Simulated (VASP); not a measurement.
A run of VASP 6.6.1 is set up as follows.

File INCAR:

```
  PREC = Accurate
  ENCUT = 600
  EDIFF = 1E-6
  ISMEAR = 0
  SIGMA = 0.02
  LREAL = F
  LASPH = T
  NELM = 120
  ALGO = Normal
  ISIF = 2
  LWAVE = F
  LCHARG = F
  GGA = PE
  NBANDS = 22
  GGA_COMPAT = F
```

Contents of KPOINTS:

```
regular mesh
0
Gamma
  8 8 6
```

POSCAR

```
NaF
1.0
    3.3479626164      0.0000000000      0.0000000000
    0.0000000000      3.3479626164      0.0000000000
    0.0000000000      0.0000000000      4.6841316907
Na F
2 2
Direct
    0.0000000000      0.0000000000      0.0000000000
    0.5000000000      0.5000000000      0.5000000000
    0.5000000000      0.5000000000      0.0000000000
    0.0000000000      0.0000000000      0.5000000000
```

Potentials or basis: VASP PAW PBE potentials, release 64 (Na_pv, F).

Run with:

```console
$ cat potpaw_PBE.64/Na_pv/POTCAR potpaw_PBE.64/F/POTCAR > POTCAR
$ mpirun -np 1 vasp_std > vasp.out
```

Task: Estimate the band gap on the k mesh.

Result: 6.02 eV.

Task: Predict the pressure.

Result: -0.7 GPa.

Stress tensor (GPa, compression positive):
```
-0.92  0.00  0.00
 0.00 -0.92  0.00
 0.00  0.00 -0.20
```

A k mesh can miss the band edges.

The PBE single point behind this (4 atoms in its input) needed 62 s on one MPI rank of Intel Xeon (Emerald Rapids). The host was shared, so the time is rough.
